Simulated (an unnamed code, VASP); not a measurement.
## Two plane-wave programs on WS

```xyz
2
Lattice="0.0000 2.7420 2.7420 2.7420 0.0000 2.7420 2.7420 2.7420 0.0000" Properties=species:S:1:pos:R:3 pbc="T T T"
W     0.0000    0.0000    0.0000
S     2.7420    2.7420    2.7420
```

Alike in both runs: task relaxation of cell and atoms; functional PBE; k mesh 14 × 14 × 14; occupations gaussian, width 0.1 eV; no spin polarisation; Hubbard terms W d U = 6.2 eV.

|  | VASP | unnamed code |
| --- | --- | --- |
| version | VASP 6.6.1 | unnamed code |
| potentials or method | VASP PAW PBE potentials, release 64 (W_sv, S), cutoff 600 eV | scalar-relativistic, plane waves, PAW |
| valence electrons in the cell | 20 | 20 |

The unnamed code gave:

```
gap on the k mesh at the Fermi level, each at its own relaxed structure (eV)  : none
relaxed volume (Å³/atom)                                                      : 16.35
relaxed length of the cell vector where the two differ most in proportion (Å) : 3.589
```

Question: Which values does VASP return?

Answer: gap on the k mesh at the Fermi level, each at its own relaxed structure (eV): none; relaxed volume (Å³/atom): 15.86; relaxed length of the cell vector where the two differ most in proportion (Å): 3.553.

The programs project onto different local orbitals, so the same U acts differently, and such runs can settle in different states. A gap of «none» marks a metal or a gap that the smearing closes. The unnamed code's warnings: filled band counts differ across k points.

Neither program's run includes spin-orbit coupling. Noted on VASP's run: the volume moved by over 15 %.

Run times:

- unnamed code: 28 s of wall time on 1 thread of an Arm Neoverse V2, started by `dft run input.yaml --threads 1 --pin off --max-ram 2560MiB --backend cpu --events-out ev --progress --plain --runs-dir out`.

Each time is that of a single run on a shared host, so it is rough. The unnamed code's time covers its whole relaxation, of 6 steps. The unnamed code was a development build.
